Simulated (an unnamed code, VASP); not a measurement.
BN: VASP beside the unnamed code

Contents of INCAR:

```
  PREC = Accurate
  ENCUT = 600
  EDIFF = 1E-6
  ISMEAR = 0
  SIGMA = 0.02
  LREAL = F
  LASPH = T
  NELM = 120
  ALGO = Normal
  ISIF = 2
  LWAVE = F
  LCHARG = F
  NBANDS = 11
  GGA_COMPAT = F
```

Contents of KPOINTS:

```
Automatic mesh
0
Gamma
  12 12 12
```

The input POSCAR:

```
BN
1.0
    0.0000000000      1.8076640489      1.8076640489
    1.8076640489      0.0000000000      1.8076640489
    1.8076640489      1.8076640489      0.0000000000
B N
1 1
Direct
    0.0000000000      0.0000000000      0.0000000000
    0.2500000000      0.2500000000      0.2500000000
```

Input for the unnamed code:

```yaml
crystal:
  lattice:
    - [0.0, 1.8076640489, 1.8076640489]
    - [1.8076640489, 0.0, 1.8076640489]
    - [1.8076640489, 1.8076640489, 0.0]
  atoms:
    - { symbol: B, position: [0.0, 0.0, 0.0] }
    - { symbol: "N", position: [0.25, 0.25, 0.25] }
basis:
  ecutwfc: 420
kpoints:
  mp_grid: { grid: [12, 12, 12] }
hamiltonian:
  xc: lda
  pseudopotentials: { kind: paw, paw: { folder: soft_1 } }
scf:
  occupations: { method: gaussian, width: 0.02 }
output:
  forces: true
  stress: true
  eigenvalues: true
```

Alike in both runs: task single point; functional LDA; k mesh 12 × 12 × 12; occupations gaussian, width 0.02 eV; no spin polarisation.

|  | VASP | unnamed code |
| --- | --- | --- |
| version | VASP 6.6.1 | unnamed code |
| potentials or method | VASP PAW LDA potentials, release 64 (B, N), cutoff 600 eV | scalar-relativistic, plane waves, PAW |
| valence electrons in the cell | 8 | 8 |

|  | VASP | unnamed code | unnamed code less VASP |
| --- | --- | --- | --- |
| gap on the k mesh at the Fermi level (eV) | 4.34 | 4.36 | +0.012 |
| least direct gap on the mesh (eV) | 8.68 | 8.69 | +0.007 |
| pressure (GPa) | -10.4 | -11.3 | -0.86 |

LDA's correlation is that of Perdew and Zunger in VASP and of Perdew and Wang (1992) in the unnamed code.

Run times:

|  | VASP | unnamed code |
| --- | --- | --- |
| wall time | not given | 0.52 s |
| run on | 1 core | 4 threads |
| processor | Intel Xeon Platinum 8375C (Ice Lake) | Arm Neoverse V1 |
| launch command | `mpirun -np 1 vasp_std > vasp.out` | `dft run input.yaml --threads 4 --pin off --max-ram 10240MiB --backend cpu --events-out ev --progress --plain --runs-dir out` |

Each run was timed once on a host shared with other jobs, which can slow it. A time includes anything else that the run computed. The unnamed code was a development build.
